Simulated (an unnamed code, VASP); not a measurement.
Nb2B3C: VASP beside the unnamed code

The input INCAR:

```
PREC = Accurate
ENCUT = 600
EDIFF = 1E-6
ISMEAR = 0
SIGMA = 0.1
LREAL = False
LASPH = True
NELM = 60
ALGO = Normal
ISIF = 3
LWAVE = False
LCHARG = False
GGA = PE
IBRION = 2
NSW = 90
EDIFFG = -0.04
```

The input KPOINTS:

```
Automatic mesh
0
Gamma
  6 6 6
```

POSCAR

```
Nb2B3C
1.0
    4.7106728200      0.0000000000      0.0000000000
   -2.3553364100      4.0795623300      0.0000000000
    0.0000000000      0.0000000000      3.3692947100
Nb B C
2 3 1
Direct
    0.3333333300      0.6666666700      0.0000000000
    0.6666666700      0.3333333300      0.0000000000
    0.5000000000      0.0000000000      0.5000000000
    0.0000000000      0.5000000000      0.5000000000
    0.5000000000      0.5000000000      0.5000000000
    0.0000000000      0.0000000000      0.0000000000
```

Input for the unnamed code:

```yaml
crystal:
  lattice:
    - [4.71067282, 0.0, 0.0]
    - [-2.35533641, 4.07956233, 0.0]
    - [0.0, 0.0, 3.36929471]
  atoms:
    - { symbol: Nb, position: [0.33333333, 0.66666667, 0.0] }
    - { symbol: Nb, position: [0.66666667, 0.33333333, 0.0] }
    - { symbol: B, position: [0.5, 0.0, 0.5] }
    - { symbol: B, position: [0.0, 0.5, 0.5] }
    - { symbol: B, position: [0.5, 0.5, 0.5] }
    - { symbol: C, position: [0.0, 0.0, 0.0] }
basis:
  ecutwfc: 420
kpoints:
  mp_grid: { grid: [6, 6, 6] }
hamiltonian:
  xc: pbe
scf:
  occupations: { method: gaussian, width: 0.1 }
  lower_state_search: "off"
output:
  forces: true
  stress: true
  eigenvalues: true
relax:
  adjacent_minimum: "off"
  f_tol: 0.04
  max_steps: 70
  cell: { stress_tol: 0.4 }
```

Change from the starting cell: species swapped into the NdGa2Pt3 type (P6/mmm, No. 191).

Alike in both runs: task relaxation of cell and atoms; functional PBE; k mesh 6 × 6 × 6; occupations gaussian, width 0.1 eV; no spin polarisation.

```csv
,VASP,unnamed code
version,VASP 6.6.1,unnamed code
potentials or method,"VASP PAW PBE potentials, release 64 (Nb_sv, B, C)","scalar-relativistic, plane waves, PAW"
plane-wave cutoff (eV),600,420
valence electrons in the cell,39,39
```

|  | VASP | unnamed code | unnamed code less VASP |
| --- | --- | --- | --- |
| gap on the k mesh at the Fermi level, each at its own relaxed structure (eV) | none | none | - |
| relaxed volume (Å³/atom) | 11.49 | 11.51 | +0.015 |
| relaxed length of the cell vector where the two differ most in proportion (Å) | 4.454 | 4.460 | +0.0057 |

A gap of «none» marks a metal or a gap that the smearing closes.

Run times:

- unnamed code: 37 s of wall time on 1 thread of an Intel Xeon at 2.7 GHz, started by `dft run input.yaml --threads 1 --pin off --max-ram 2560MiB --backend cpu --events-out ev --progress --plain --runs-dir out`.

Each time is that of a single run on a host shared with other jobs, which can slow it. The unnamed code's time covers its whole relaxation, of 12 steps. The unnamed code was a development build. These times show the scale of the cost.
